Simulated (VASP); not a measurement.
# CoSi2 (Fm-3m) in VASP: single point with PBE

Aim: the single point of CoSi2 with PBE.

All numbers are computed with VASP 6.6.1; they aren't measurements. Logs are shortened: lines on timing, memory, paths and dates and some standing lists are left out, and cuts for length are marked.

## (1) The cell of the first run

It takes space group Fm-3m (No. 225, cubic). Conventional cell: a = 5.360 Å, b = 5.360 Å, c = 5.360 Å, α = 90.00°, β = 90.00°, γ = 90.00°. Within 3.1 Å of Co (site symmetry m-3m) lie 8 Si at 2.32 Å. Within 3.1 Å of Si (site symmetry -43m) lie 4 Co at 2.32 Å and 6 Si at 2.68 Å.

## (2) Single point, PBE

POSCAR

```
CoSi2
1.0
    0.0000000000      2.6801658904      2.6801658904
    2.6801658904      0.0000000000      2.6801658904
    2.6801658904      2.6801658904      0.0000000000
Co Si
1 2
Direct
    0.0000000000      0.0000000000      0.0000000000
    0.2500000000      0.2500000000      0.2500000000
    0.7500000000      0.7500000000      0.7500000000
```

INCAR.step1

```
SYSTEM = CoSi2
PREC     = Accurate       ! precision mode
ENCUT    = 520            ! plane-wave cutoff, eV
EDIFF    = 1E-6           ! SCF threshold, eV
ISMEAR   = 0              ! smearing method
SIGMA    = 0.1            ! smearing width, eV
LREAL    = .False.        ! projectors in reciprocal space
LASPH    = .True.         ! aspherical terms in the spheres
NELM     = 120            ! most SCF steps
ALGO     = Normal         ! electronic algorithm
ISIF     = 2              ! what is computed and relaxed
LWAVE    = .False.        ! write WAVECAR
LCHARG   = .True.         ! write CHGCAR
LMAXMIX  = 4              ! l up to which the mixer works
GGA      = PE             ! functional
NBANDS   = 16             ! bands
GGA_COMPAT= .False.      
NEDOS    = 2001           ! points of the DOS
LORBIT   = 11             ! projections on sites
```

KPOINTS.step1

```
Automatic mesh
0
Gamma
  14 14 14
  0 0 0
```

INCAR.step2

```
SYSTEM = CoSi2
PREC     = Accurate       ! precision mode
ENCUT    = 520            ! plane-wave cutoff, eV
EDIFF    = 1E-6           ! SCF threshold, eV
ISMEAR   = -5             ! smearing method
SIGMA    = 0.1            ! smearing width, eV
LREAL    = .False.        ! projectors in reciprocal space
LASPH    = .True.         ! aspherical terms in the spheres
NELM     = 120            ! most SCF steps
ALGO     = Normal         ! electronic algorithm
ISIF     = 2              ! what is computed and relaxed
LWAVE    = .False.        ! write WAVECAR
LCHARG   = .False.        ! write CHGCAR
LMAXMIX  = 4              ! l up to which the mixer works
GGA      = PE             ! functional
LORBIT   = 10             ! projections on sites
NBANDS   = 16             ! bands
NEDOS    = 1001           ! points of the DOS
ICHARG   = 11             ! starting density
GGA_COMPAT= .False.
```

KPOINTS.step2

```
Automatic mesh
0
Gamma
  21 21 21
  0 0 0
```

Potentials or basis: VASP PAW PBE potentials, release 64 (Co, Si).

Started as:

```sh
cat potpaw_PBE.64/Co/POTCAR potpaw_PBE.64/Si/POTCAR > POTCAR
cp INCAR.step1 INCAR
cp KPOINTS.step1 KPOINTS
mpirun -np 1 vasp_std > vasp.out
cp INCAR.step2 INCAR
cp KPOINTS.step2 KPOINTS
mpirun -np 1 vasp_std > vasp.out
```

OUTCAR:

```text
SYSTEM = CoSi2
   PREC = Accurate
   ENCUT = 520
   EDIFF = 1E-6
   ISMEAR = -5
   LREAL = .False.
   LASPH = .True.
   NELM = 120
   ISIF = 2
   GGA = PE
   LORBIT = 10
   ICHARG = 11

 ion  position               nearest neighbor table
   1  0.000  0.000  0.000-   2 2.32   3 2.32   3 2.32   3 2.32   3 2.32   2 2.32   2 2.32   2 2.32

   2  0.250  0.250  0.250-   1 2.32   1 2.32   1 2.32   1 2.32   3 2.68   3 2.68   3 2.68   3 2.68
                             3 2.68   3 2.68
   3  0.750  0.750  0.750-   1 2.32   1 2.32   1 2.32   1 2.32   2 2.68   2 2.68   2 2.68   2 2.68
                             2 2.68   2 2.68

  LATTYP: Found a face centered cubic cell.
 ALAT       =     5.3603317808

  Lattice vectors:

 A1 = (   0.0000000000,   2.6801658904,   2.6801658904)
 A2 = (   2.6801658904,   0.0000000000,   2.6801658904)
 A3 = (   2.6801658904,   2.6801658904,   0.0000000000)

Analysis of symmetry for initial positions (statically):
=====================================================================
 Subroutine PRICEL returns:
 Original cell was already a primitive cell.

 Routine SETGRP: Setting up the symmetry group for a
 face centered cubic supercell.

 Subroutine GETGRP returns: Found 48 space group operations
 (whereof 48 operations were pure point group operations)
 out of a pool of 48 trial point group operations.

The static configuration has the point symmetry O_h .

Analysis of symmetry for dynamics (positions and initial velocities):
=====================================================================
 Subroutine PRICEL returns:
 Original cell was already a primitive cell.

 Routine SETGRP: Setting up the symmetry group for a
 face centered cubic supercell.

 Subroutine GETGRP returns: Found 48 space group operations
 (whereof 48 operations were pure point group operations)
 out of a pool of 48 trial point group operations.

The dynamic configuration has the point symmetry O_h .

 Subroutine INISYM returns: Found 48 space group operations
 (whereof 48 operations are pure point group operations),
 and found     1 'primitive' translations

----------------------------------------------------------------------------------------

                                     Primitive cell

  volume of cell :      38.5048

  direct lattice vectors                    reciprocal lattice vectors
     0.000000000  2.680165890  2.680165890    -0.186555616  0.186555616  0.186555616
     2.680165890  0.000000000  2.680165890     0.186555616 -0.186555616  0.186555616
     2.680165890  2.680165890  0.000000000     0.186555616  0.186555616 -0.186555616

  length of vectors
     3.790326952  3.790326952  3.790326952     0.323123806  0.323123806  0.323123806

  position of ions in fractional coordinates (direct lattice)
     0.000000000  0.000000000  0.000000000
     0.250000000  0.250000000  0.250000000
     0.750000000  0.750000000  0.750000000

  ion indices of the primitive-cell ions
   primitive index   ion index
                 1           1
                 2           2
                 3           3

----------------------------------------------------------------------------------------

 KPOINTS: Automatic mesh

Automatic generation of k-mesh.
 Grid dimensions read from file:
 generate k-points for:   21   21   21

 Generating k-lattice:

  Cartesian coordinates                     Fractional coordinates (reciprocal lattice)
    -0.008883601  0.008883601  0.008883601     0.047619048  0.000000000  0.000000000
     0.008883601 -0.008883601  0.008883601     0.000000000  0.047619048  0.000000000
     0.008883601  0.008883601 -0.008883601     0.000000000  0.000000000  0.047619048

  Length of vectors
     0.015386848  0.015386848  0.015386848

  Shift w.r.t. Gamma in fractional coordinates (k-lattice)
     0.000000000  0.000000000  0.000000000

 TETIRR: Found   1276 inequivalent tetrahedra from    55566

 Subroutine IBZKPT returns following result:
 ===========================================

 Found    286 irreducible k-points:

 Following reciprocal coordinates:
            Coordinates               Weight
  0.000000  0.000000  0.000000      1.000000
  0.047619  0.000000  0.000000      8.000000
  0.095238  0.000000  0.000000      8.000000
  0.142857  0.000000  0.000000      8.000000
  0.190476  0.000000  0.000000      8.000000
  0.238095  0.000000  0.000000      8.000000
[... 16 lines left out ...]
 -0.428571  0.047619  0.000000     24.000000
 -0.380952  0.047619  0.000000     24.000000
 [... further k-points ...]
   k-points           NKPTS =    286   k-points in BZ     NKDIM =    286   number of bands    NBANDS=     16
   number of dos      NEDOS =   1001   number of ions     NIONS =      3
   total plane-waves  NPLWV =  21952
   dimension x,y,z NGX =    28 NGY =   28 NGZ =   28
   dimension x,y,z NGXF=    56 NGYF=   56 NGZF=   56
   ions per type =               1   2
   NGX,Y,Z   is equivalent  to a cutoff of  12.28, 12.28, 12.28 a.u.
   NGXF,Y,Z  is equivalent  to a cutoff of  24.56, 24.56, 24.56 a.u.
 SYSTEM =  CoSi2
   PREC   = accura    normal or accurate (medium, high low for compatibility)
   ISTART =      0    job   : 0-new  1-cont  2-samecut
   ICHARG =     11    charge: 1-file 2-atom 10-const
   ISPIN  =      1    spin polarized calculation?
   LNONCOLLINEAR =      F non collinear calculations
   LSORBIT =      F    spin-orbit coupling
   LASPH  =      T    aspherical Exc in radial PAW
   ENCUT  =  520.0 eV  38.22 Ry    6.18 a.u.   7.05  7.05  7.05*2*pi/ulx,y,z
   NELM   =    120;   NELMIN=  2; NELMDL=  0     # of ELM steps
   EDIFF  = 0.1E-05   stopping-criterion for ELM
   LREAL  =      F    real-space projection
   EDIFFG = 0.1E-04   stopping-criterion for IOM
   NSW    =      0    number of steps for IOM
   IBRION =     -1    ionic relax: 0-MD 1-quasi-New 2-CG
   NFREE  =      0    steps in history (QN), initial steepest desc. (CG)
   ISIF   =      2    stress and relaxation
   ISYM   =      2    0-nonsym 1-usesym 2-fastsym
   POTIM  = 0.5000    time-step for ionic-motion
   TEBEG  =    0.0;   TEEND  =   0.0 temperature during run
   PSTRESS=    0.0 pullay stress
   NELECT =      17.0000    total number of electrons
   NUPDOWN=      -1.0000    fix difference up-down
   EMIN   =  10.00;   EMAX   =-10.00  energy-range for DOS
   EFERMI =   0.00;   METHOD = LEGACY
   ISMEAR =    -5;   SIGMA  =   0.10  broadening in eV -4-tet -1-fermi 0-gaus
   EFERMI_NEDOS =   21; number of points for ismear=-14 and -15
   IALGO  =     38    algorithm
   IMIX   =      4    mixing-type and parameters
     AMIX     =   0.40;   BMIX     =  1.00
     AMIX_MAG =   1.60;   BMIX_MAG =  1.00
  volume/ion in A,a.u.               =      12.83        86.61
  Fermi-wavevector in a.u.,A,eV,Ry     =   1.246578  2.355691 21.142865  1.553957
  Thomas-Fermi vector in A             =   2.380749
   LORBIT       =     10    0 simple, 1 ext, 2 COOP (PROOUT), +10 PAW based schemes
   GGA     = PE    functional components
   LHFCALC =     F    Hartree Fock is set to
   AEXX    =    0.0000 exact exchange contribution
   IVDW    =     0    specifies the selected vdW correction
   LEPSILON=     F    determine dielectric tensor
   LRPA    =     F    only Hartree local field effects (RPA)
 non-spin polarized calculation
 Fermi weights with tetrahedron method with Bloechl corrections
  energy-cutoff  :      520.00
  volume of cell :       38.50
 maximum number of plane-waves:      1048

 number of electron      16.9999995 magnetization

 Free energy of the ion-electron system (eV)
  ---------------------------------------------------
  ext. energy  EPLUGINS =         0.00000000
  ---------------------------------------------------
  free energy    TOTEN  =       -19.29408787 eV

  energy without entropy =      -19.29408787  energy(sigma->0) =      -19.29408787

 E-fermi :  10.0384     XC(G=0): -11.7351

 val. band max:       10.0591211509   @ k =  -0.3333   0.0476   0.0000
 cond. band min:      10.0134721664   @ k =   0.2381   0.2381   0.0000
 fundamental gap:     -0.0456489845
 Fermi energy:        10.0383945334

 k-point     1 :       0.0000    0.0000    0.0000
  band No.  band energies     occupation
      1      -3.0456      2.00000
      2       5.9937      2.00000
      3       5.9937      2.00000
      4       5.9937      2.00000
      5       8.1613      2.00000
      6       8.1613      2.00000
[... 8 lines left out ...]
     15      15.7174      0.00000
     16      15.7174      0.00000

 k-point     2 :       0.0476    0.0000    0.0000
  band No.  band energies     occupation
      1      -3.0112      2.00000
      2       5.9054      2.00000
      3       6.0062      2.00000
      4       6.0062      2.00000
      5       8.1504      2.00000
      6       8.1504      2.00000
[... 8 lines left out ...]
     15      15.5816      0.00000
     16      15.6509      0.00000

 k-point     3 :       0.0952    0.0000    0.0000
  band No.  band energies     occupation
      1      -2.9081      2.00000
      2       5.6530      2.00000
      3       6.0425      2.00000
      4       6.0425      2.00000
      5       8.1208      2.00000
      6       8.1208      2.00000
[... 8 lines left out ...]
     15      15.3387      0.00000
     16      15.4745      0.00000

 k-point     4 :       0.1429    0.0000    0.0000
  band No.  band energies     occupation
      1      -2.7371      2.00000
      2       5.2654      2.00000
      3       6.0998      2.00000
      4       6.0998      2.00000
      5       8.0805      2.00000
      6       8.0805      2.00000
[... 8 lines left out ...]
     15      15.4066      0.00000
     16      15.9915      0.00000
[... 324 lines left out ...]
 k-point    22 :      -0.4762    0.0476    0.0000
  band No.  band energies     occupation
      1       0.2758      2.00000
      2       0.8607      2.00000
      3       6.4235      2.00000
      4       6.5020      2.00000
      5       7.8228      2.00000
      6       8.3915      2.00000
[... 8 lines left out ...]
     15      20.2378      0.00000
     16      20.8767      0.00000

 k-point    23 :      -0.4286    0.0476    0.0000
  band No.  band energies     occupation
      1      -0.1881      2.00000
      2       1.3721      2.00000
      3       6.3873      2.00000
      4       6.5214      2.00000
      5       7.8900      2.00000
      6       8.2448      2.00000
[... 8 lines left out ...]
     15      19.8353      0.00000
     16      20.8343      0.00000

 k-point    24 :      -0.3810    0.0476    0.0000
  band No.  band energies     occupation
      1      -0.7231      2.00000
      2       2.0225      2.00000
      3       6.3426      2.00000
      4       6.5228      2.00000
      5       8.0462      2.00000
      6       8.0839      2.00000
[... 8 lines left out ...]
     15      19.0549      0.00000
     16      20.3386      0.00000

 [... further k-points ...]
[... 5 lines left out ...]
  --------------------------------------------------------------------------------------
  -------------------------------------------------------------------------------------
  Total       -0.0835480     -0.0835480     -0.0835480     -0.0000000      0.0000000      0.0000000
  in kB       -3.4764170     -3.4764170     -3.4764170     -0.0000000      0.0000000      0.0000000
  external PRESSURE =      -3.4764170 kB  Pullay stress =       0.0000000 kB

 VOLUME and BASIS-vectors are now :
 -----------------------------------------------------------------------------
  energy-cutoff  :      520.00
  volume of cell :       38.50
      direct lattice vectors                 reciprocal lattice vectors
     0.000000000  2.680165890  2.680165890    -0.186555616  0.186555616  0.186555616
     2.680165890  0.000000000  2.680165890     0.186555616 -0.186555616  0.186555616
     2.680165890  2.680165890  0.000000000     0.186555616  0.186555616 -0.186555616

 POSITION                                       TOTAL-FORCE (eV/Angst)
 -----------------------------------------------------------------------------------
      0.00000      0.00000      0.00000        -0.000000     -0.000000     -0.000000
      1.34008      1.34008      1.34008        -0.000000     -0.000000      0.000000
      4.02025      4.02025      4.02025         0.000000      0.000000     -0.000000
 -----------------------------------------------------------------------------------
    total drift:                               -0.000000     -0.000000      0.000000

  FREE ENERGIE OF THE ION-ELECTRON SYSTEM (eV)
  ---------------------------------------------------
  free  energy   TOTEN  =       -19.2940878662 eV

  energy  without entropy=      -19.2940878662  energy(sigma->0) =      -19.29408787

 total charge

# of ion       s       p       d       tot
------------------------------------------
    1        0.539   0.717   7.592   8.848
    2        0.717   0.872   0.000   1.589
    3        0.717   0.872   0.000   1.589
--------------------------------------------------
tot          1.973   2.460   7.592  12.025
```

Run time: 2.2 min. Hardware: 1 thread of Intel Xeon 8481C, shared host; peak memory 0.29 GiB.

Results:

- Valence electrons inside the program's atomic spheres: Co 8.85; Si 1.59

Caveat: an odd number of electrons without spin polarisation forces a metal; a magnetic or distorted state may lie lower.
